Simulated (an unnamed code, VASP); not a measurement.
Two plane-wave programs on Be6N

```
Be N
1.0
     3.82573    0.00000    0.00000
     0.00000    3.82573    0.00000
     0.00000    0.00000    3.82573
Be N
6 1
Direct
  0.50000 0.00000 0.00000
  0.00000 0.50000 0.00000
  0.00000 0.00000 0.50000
  0.00000 0.50000 0.50000
  0.50000 0.00000 0.50000
  0.50000 0.50000 0.00000
  0.50000 0.50000 0.50000
```

Alike in both runs: task relaxation of cell and atoms; functional PBE; k mesh 4 × 4 × 4; occupations gaussian, width 0.1 eV; no spin polarisation.

|  | VASP | unnamed code |
| --- | --- | --- |
| version | VASP 6.6.1 | unnamed code |
| potentials or method | VASP PAW PBE potentials, release 64 (Be, N), cutoff 600 eV | scalar-relativistic, plane waves, PAW |
| valence electrons in the cell | 17 | 17 |

The unnamed code gave:

- gap on the k mesh at the Fermi level, each at its own relaxed structure (eV): none
- relaxed volume (Å³/atom): 10.01
- relaxed length of the cell vector where the two differ most in proportion (Å): 4.122

Question: Which values does VASP return?

Answer: gap on the k mesh at the Fermi level, each at its own relaxed structure (eV): none; relaxed volume (Å³/atom): 10.08; relaxed length of the cell vector where the two differ most in proportion (Å): 4.132.

A gap of «none» marks a metal or a gap that the smearing closes.

The k mesh is coarse, so the values compare programs but aren't converged. Noted on VASP's run: the volume moved by over 15 %.

Run times:

- unnamed code: 5.1 s of wall time on 1 thread of an Intel Xeon at 2.6 GHz (Ice Lake), started by `dft run input.yaml --threads 1 --pin off --max-ram 2560MiB --backend cpu --events-out ev --progress --plain --runs-dir out`.

Each time is that of a single run on a shared host, so it is rough. The unnamed code's time covers its whole relaxation, of 7 steps. The unnamed code was a development build.
